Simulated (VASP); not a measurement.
# Cr (P6_3/mmc) in VASP: a series of runs, part 2 of 2

VASP 6.6.1. The steps go on from the part before.

**3. Single point, PBE, collinear spin, antiferromagnetic start**

Input file INCAR:

```
ALGO     = Normal         # electronic algorithm
EDIFF    = 1E-6           # SCF threshold, eV
ENCUT    = 500            # plane-wave cutoff, eV
GGA      = PE             # functional
GGA_COMPAT= False        
ISIF     = 2              # what is computed and relaxed
ISMEAR   = -1             # smearing method
ISPIN    = 2              # spin polarisation
LASPH    = True           # aspherical terms in the spheres
LCHARG   = False          # write CHGCAR
LMAXMIX  = 4              # l up to which the mixer works
LORBIT   = 11             # projections on sites
LREAL    = False          # projectors in reciprocal space
LWAVE    = False          # write WAVECAR
MAGMOM   = 1.5 -1.5       # initial moments
NBANDS   = 23             # bands
NELM     = 200            # most SCF steps
PREC     = Accurate       # precision mode
SIGMA    = 0.1            # smearing width, eV
```

Input file KPOINTS:

```
k-points
0
Gamma
  7 7 4
```

Input file POSCAR:

```
Cr
1.0
    2.4857409931      0.0000000000      0.0000000000
   -1.2428704966      2.1527148473      0.0000000000
    0.0000000000      0.0000000000      4.4539797567
Cr
2
Direct
    0.3333333333      0.6666666667      0.2500000000
    0.6666666667      0.3333333333      0.7500000000
```

Potentials or basis: VASP PAW PBE potentials, release 64 (Cr_pv).

The run is started by

```
$ cat potpaw_PBE.64/Cr_pv/POTCAR > POTCAR
$ mpirun -np 1 vasp_std > vasp.out
```

OUTCAR:

```text
EDIFF = 1E-6
   ENCUT = 500
   GGA = PE
   ISIF = 2
   ISMEAR = -1
   ISPIN = 2
   LASPH = True
   LORBIT = 11
   LREAL = False
   NELM = 200
   PREC = Accurate

 ion  position               nearest neighbor table
   1  0.333  0.667  0.250-   2 2.65   2 2.65   2 2.65   2 2.65   2 2.65   2 2.65
   2  0.667  0.333  0.750-   1 2.65   1 2.65   1 2.65   1 2.65   1 2.65   1 2.65

  LATTYP: Found a hexagonal cell.
 ALAT       =     2.4857409931
 C/A-ratio  =     1.7918116848

  Lattice vectors:

 A1 = (   2.4857409931,   0.0000000000,   0.0000000000)
 A2 = (  -1.2428704966,   2.1527148473,   0.0000000000)
 A3 = (   0.0000000000,   0.0000000000,   4.4539797567)

Analysis of symmetry for initial positions (statically):
=====================================================================
 Subroutine PRICEL returns:
 Original cell was already a primitive cell.

 Routine SETGRP: Setting up the symmetry group for a
 hexagonal supercell.
[... 824 lines left out ...]
      2     -32.2143      1.00000
      3     -32.0688      1.00000
      4     -32.0688      1.00000
      5     -32.0060      1.00000
      6     -32.0060      1.00000
[... 613 lines left out ...]
     22      21.5451      0.00000
     23      23.0567      0.00000

------------------------ aborting loop because EDIFF is reached ----------------------------------------

  FORCE on cell =-STRESS in cart. coord.  units (eV):
  Direction    XX          YY          ZZ          XY          YZ          ZX
  --------------------------------------------------------------------------------------
  -------------------------------------------------------------------------------------
  Total        0.0005551      0.0005551      0.0178330     -0.0000000      0.0000000      0.0000000
  in kB        0.0373181      0.0373181      1.1987914     -0.0000000      0.0000000      0.0000000
  external PRESSURE =       0.4244759 kB  Pullay stress =       0.0000000 kB

 VOLUME and BASIS-vectors are now :
 -----------------------------------------------------------------------------
  energy-cutoff  :      500.00
  volume of cell :       23.83
      direct lattice vectors                 reciprocal lattice vectors
     2.485740993  0.000000000  0.000000000     0.402294528  0.232264854  0.000000000
    -1.242870497  2.152714847  0.000000000     0.000000000  0.464529708  0.000000000
     0.000000000  0.000000000  4.453979757     0.000000000  0.000000000  0.224518308

 POSITION                                       TOTAL-FORCE (eV/Angst)
 -----------------------------------------------------------------------------------
     -0.00000      1.43514      1.11349        -0.000000      0.000000      0.000000
      1.24287      0.71757      3.34048         0.000000     -0.000000      0.000000
 -----------------------------------------------------------------------------------
    total drift:                               -0.000000      0.000000     -0.000000

  FREE ENERGIE OF THE ION-ELECTRON SYSTEM (eV)
  ---------------------------------------------------
  free  energy   TOTEN  =       -18.2791215136 eV

  energy  without entropy=      -18.1689793539  energy(sigma->0) =      -18.22405043

 total charge

# of ion       s       p       d       tot
------------------------------------------
    1        0.442   6.373   4.206  11.021
    2        0.442   6.373   4.206  11.021
--------------------------------------------------
tot          0.885  12.746   8.412  22.042

 magnetization (x)

# of ion       s       p       d       tot
------------------------------------------
    1        0.000   0.000   0.000   0.000
    2       -0.000  -0.000  -0.000  -0.000
--------------------------------------------------
tot          0.000   0.000   0.000   0.000
```

OSZICAR:

```text
N       E                     dE             d eps       ncg     rms          rms(c)
DAV:   1     0.233728897186E+03    0.23373E+03   -0.13353E+04  2224   0.127E+03
DAV:   2    -0.131082040381E+02   -0.24684E+03   -0.23812E+03  2250   0.374E+02
DAV:   3    -0.208486196719E+02   -0.77404E+01   -0.76768E+01  2859   0.782E+01
DAV:   4    -0.209159501993E+02   -0.67331E-01   -0.67277E-01  2238   0.745E+00
DAV:   5    -0.209168300714E+02   -0.87987E-03   -0.87932E-03  2418   0.798E-01    0.185E+01
DAV:   6    -0.181941250357E+02    0.27227E+01   -0.10375E+01  2432   0.359E+01    0.430E+00
DAV:   7    -0.182720963901E+02   -0.77971E-01   -0.41507E-01  2404   0.511E+00    0.267E+00
DAV:   8    -0.182749681610E+02   -0.28718E-02   -0.27081E-02  2565   0.133E+00    0.120E+00
DAV:   9    -0.182780142109E+02   -0.30460E-02   -0.12645E-01  2825   0.216E+00    0.249E-01
DAV:  10    -0.182790261204E+02   -0.10119E-02   -0.74453E-03  2348   0.514E-01    0.116E-01
DAV:  11    -0.182791005434E+02   -0.74423E-04   -0.37264E-04  2597   0.131E-01    0.494E-02
DAV:  12    -0.182791245393E+02   -0.23996E-04   -0.17748E-04  3010   0.838E-02    0.169E-02
DAV:  13    -0.182791223518E+02    0.21875E-05   -0.43022E-05  2487   0.373E-02    0.664E-03
DAV:  14    -0.182791215136E+02    0.83826E-06   -0.51323E-06  1784   0.146E-02
   1 F= -.18279122E+02 E0= -.18224050E+02  d E =-.110142E+00  mag=     0.0000
```

stdout:

```text
POSCAR found type information on POSCAR Cr
 POSCAR found :  1 types and       2 ions
 scaLAPACK will be used
 LDA part: xc-table for (Slater+PW92), standard interpolation
 POSCAR, INCAR and KPOINTS ok, starting setup
 FFT: planning ... GRIDC
 FFT: planning ... GRID_SOFT
 FFT: planning ... GRID
 WAVECAR not read
 entering main loop
```

Run time: 31 s. Hardware: 1 thread of Intel Xeon (Emerald Rapids), shared host; peak memory 0.14 GiB.

What came out:

* Free energy: -18.2791 eV
* Pressure: 0.0 GPa
* Band gap on the k mesh: zero (filled and empty bands overlap)
* Net moment: 0.00 μB per cell
* Valence electrons inside the program's atomic spheres: Cr 11.02

Caveat: the k points lie up to 0.42 Å⁻¹ apart, too coarse for converged energies and pressures of a metal; an empty level that is flat over the whole mesh can mark a ghost state of the potentials, or a narrow d or f band; the moments typed at the start vanished in this run.
